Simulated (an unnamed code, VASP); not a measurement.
One calculation of InSb, two programs

File POSCAR:

```
InSb
1.0
    0.0000000000      3.3615008441      3.3615008441
    3.3615008441      0.0000000000      3.3615008441
    3.3615008441      3.3615008441      0.0000000000
In Sb
1 1
Direct
    0.0000000000      0.0000000000      0.0000000000
    0.2500000000      0.2500000000      0.2500000000
```

The input INCAR.step1:

```
PREC = Accurate ; ENCUT = 520
ISMEAR = -1 ; SIGMA = 0.02
LREAL = F ; LASPH = T
NELM = 100 ; NBANDS = 16
GGA = PE ; ALGO = Normal
EDIFF = 1E-4 ; LWAVE = T
LCHARG = F
```

The input INCAR.step2:

```
PREC = Accurate ; ENCUT = 520
EDIFF = 1E-6 ; ISMEAR = -1
SIGMA = 0.02 ; LREAL = F
LASPH = T ; NELM = 100
ALGO = Normal ; ISIF = 2
LWAVE = F ; LCHARG = F
METAGGA = R2SCAN ; LMIXTAU = T
NBANDS = 16 ; ISTART = 1
```

File KPOINTS:

```
regular mesh
0
Gamma
  6 6 6
```

Input for the unnamed code:

```yaml
crystal:
  lattice:
    - [0.0, 3.3615008441, 3.3615008441]
    - [3.3615008441, 0.0, 3.3615008441]
    - [3.3615008441, 3.3615008441, 0.0]
  atoms:
    - { symbol: In, position: [0.0, 0.0, 0.0] }
    - { symbol: Sb, position: [0.25, 0.25, 0.25] }
kpoints:
  mp_grid: { grid: [6, 6, 6] }
  band_path:
    path:
      - [0.0, 0.0, 0.0]
      - [-0.5, -0.5, 0.0]
      - [-0.375, -0.375, 0.25]
      - [-0.375, 0.0, 0.375]
      - [0.0, 0.0, 0.5]
      - [-0.5, -0.25, 0.25]
    npoints: 1
hamiltonian:
  xc: r2scan
scf:
  occupations: { method: fermi_dirac, width: 0.02 }
  n_extra_bands: 4
output:
  forces: true
  stress: true
  eigenvalues: true
  write_density: true
  write_potential: true
  elf: true
  volumetric_format: npy
```

Change from the starting cell: hydrostatic strain +2.5%.

Alike in both runs: task single point; functional r2SCAN; k mesh 6 × 6 × 6; occupations fermi-dirac, width 0.02 eV; no spin polarisation.

```csv
,VASP,unnamed code
version,VASP 6.6.1,unnamed code
potentials or method,"VASP PAW PBE potentials, release 64 (In_d, Sb)","plane waves, PAW"
plane-wave cutoff (eV),520,500
valence electrons in the cell,18,28
```

```csv
,VASP,unnamed code,unnamed code less VASP
pressure (GPa),-2.7,-2.7,0.00
```

VASP's potentials were made for PBE, not for r2SCAN. With one functional, cell and mesh, what is left measures potentials, basis and numerics. VASP's potentials hold 18 valence electrons a cell and the unnamed code's 28, so a difference there can come from the potentials and not from the codes.

Spin-orbit coupling is off throughout.

Time and hardware:

|  | unnamed code | VASP |
| --- | --- | --- |
| wall time | 7.3 s | not given |
| run on | 2 threads | 1 core |
| processor | Arm Neoverse N1 | Intel Xeon 8259CL |
| launch command | `dft run input.yaml --threads 2 --pin off --max-ram 2211MiB --backend cpu --events-out ev --progress --plain --runs-dir out` | `mpirun -np 1 vasp_std > vasp.out` |

Each time is that of a single run on a shared host, so it is rough. A time includes anything else that the run computed. The unnamed code was a development build.
